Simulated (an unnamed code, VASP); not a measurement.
# CuO in VASP and in the unnamed code

```
CELL_PARAMETERS angstrom
2.34185 -1.71130 0.00000
2.34185 1.71130 0.00000
-0.85003 0.00000 5.05787
ATOMIC_POSITIONS crystal
Cu 0.00000 0.50000 0.00000
Cu 0.50000 0.00000 0.50000
O 0.58160 0.41840 0.25000
O 0.41840 0.58160 0.75000
```

Alike in both runs: task single point; functional r2SCAN; k mesh 6 × 6 × 4; occupations gaussian, width 0.1 eV; collinear spin; Hubbard terms Cu d U = 4.0 eV.

|  | VASP | unnamed code |
| --- | --- | --- |
| version | VASP 6.6.1 | unnamed code |
| potentials or method | VASP PAW PBE potentials, release 64 (Cu, O) | scalar-relativistic, plane waves, PAW |
| plane-wave cutoff (eV) | 660 | 500 |
| valence electrons in the cell | 34 | 50 |

```csv
,VASP,unnamed code,unnamed code less VASP
gap on the k mesh at the Fermi level (eV),1.10,0.72,-0.379
least direct gap on the mesh (eV),1.14,0.74,-0.401
pressure (GPa),-1.9,1.3,+3.15
"traceless stress, the component that is largest in VASP (GPa)",0.81,0.40,-0.418
rms of the force components (eV/Å),0.012,0.023,+0.0102
net moment per atom (μB),0.50,0.50,0.000
size of the moment on the site where the two differ most (μB),0.26,0.30,+0.033
```

VASP's potentials were made for PBE, not for r2SCAN. Site moments also hang on the region over which each program counts them. The programs project onto different local orbitals, so the same U acts differently, and such runs can settle in different states. Atom by atom the forces differ by 0.010 eV/Å (rms over components). VASP's potentials hold 34 valence electrons a cell and the unnamed code's 50, so a difference there can come from the potentials and not from the codes. The unnamed code's warnings: stability check not made.

How long it took:

- unnamed code: 27 s of wall time on 2 threads of an Arm Neoverse V1, started by `dft run input.yaml --threads 2 --pin off --max-ram 5120MiB --backend cpu --events-out ev --progress --plain --runs-dir out`.

Each run was timed once on a host shared with other jobs, which can slow it. A time includes anything else that the run computed. The unnamed code was a development build.
